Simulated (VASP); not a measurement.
A run of VASP 6.6.1:

The input INCAR:

```
PREC = Accurate
ENCUT = 500
EDIFF = 1E-6
ISMEAR = 0
SIGMA = 0.2
LREAL = False
LASPH = True
NELM = 120
ALGO = Normal
ISIF = 2
LWAVE = False
LCHARG = True
GGA = PE
LELF = True
LVHAR = True
NBANDS = 39
GGA_COMPAT = False
```

KPOINTS

```
regular mesh
0
Gamma
  3 3 2
```

Contents of POSCAR:

```
Bi2Te5
1.0
    5.1321863666      0.0000000000      0.0000000000
   -2.5660931833      4.4446037704      0.0000000000
    0.0000000000      0.0000000000     11.1343985654
Bi Te
2 5
Direct
    0.0000000000      0.0000000000      0.8094435157
    0.0000000000      0.0000000000      0.1905564843
    0.3333333333      0.6666666667      0.7166148158
    0.3333333333      0.6666666667      0.2833851842
    0.0000000000      0.0000000000      0.5000000000
    0.6666666667      0.3333333333      0.5000000000
    0.3333333333      0.6666666667      0.0000000000
```

Potentials or basis: VASP PAW PBE potentials, release 64 (Bi_d, Te).

Run with:

```bash
$ cat potpaw_PBE.64/Bi_d/POTCAR potpaw_PBE.64/Te/POTCAR > POTCAR
$ mpirun -np 1 vasp_std > vasp.out
```

Hardware: 1 thread of Intel Xeon 8481C (shared host).

Problem. Estimate the wall time of this run.

Solution. Wall time 88 s on 1 thread of Intel Xeon 8481C (shared host), peak memory 0.37 GiB. Counts: scf iterations 14, k points 6.
